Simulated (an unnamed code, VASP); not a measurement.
## One calculation of BaTa3O2, two programs

```xyz
6
Lattice="2.8099 1.6223 4.3082 -2.8099 1.6223 4.3082 0.0000 -3.2446 4.3082" Properties=species:S:1:pos:R:3 pbc="T T T"
Ba    0.0000    0.0000    0.0000
Ta   -1.4049    0.8111    2.1541
Ta    1.4049    0.8111    2.1541
Ta    0.0000   -1.6223    2.1541
O     0.0000    0.0000    8.0892
O     0.0000    0.0000    4.8355
```

Change from the starting cell: species swapped into the Zr2V3Fe type (R-3m, No. 166).

Alike in both runs: task relaxation of cell and atoms; functional PBE; k mesh 6 × 6 × 6; occupations gaussian, width 0.1 eV; no spin polarisation.

```csv
,VASP,unnamed code
version,VASP 6.6.1,unnamed code
potentials or method,"VASP PAW PBE potentials, release 64 (Ba_sv, Ta_pv, O), cutoff 600 eV","scalar-relativistic, plane waves, PAW"
valence electrons in the cell,55,61
```

VASP gave:

| Quantity | Value |
| --- | --- |
| gap on the k mesh at the Fermi level, each at its own relaxed structure (eV) | none |
| relaxed volume (Å³/atom) | 23.08 |
| relaxed cell length with the largest relative difference (Å) | 6.951 |

Which values does the unnamed code return?

gap on the k mesh at the Fermi level, each at its own relaxed structure (eV): none; relaxed volume (Å³/atom): 26.72; relaxed cell length with the largest relative difference (Å): 7.123.

A gap of «none» marks a metal or a gap that the smearing closes. VASP's potentials hold 55 valence electrons a cell and the unnamed code's 61, so a difference there can come from the potentials and not from the codes.

Neither program's run includes spin-orbit coupling. Noted on VASP's run: the volume moved by over 15 %.

Time and hardware:

- unnamed code: 12 min of wall time on 1 thread of an Intel Xeon at 2.5 GHz (Skylake/Cascade Lake), started by `dft run input.yaml --threads 1 --pin off --max-ram 2560MiB --backend cpu --events-out ev --progress --plain --runs-dir out`.

Each run was timed once on a host shared with other jobs, which can slow it. The unnamed code's time covers its whole relaxation, of 21 steps. The unnamed code was a development build. These times show the scale of the cost.
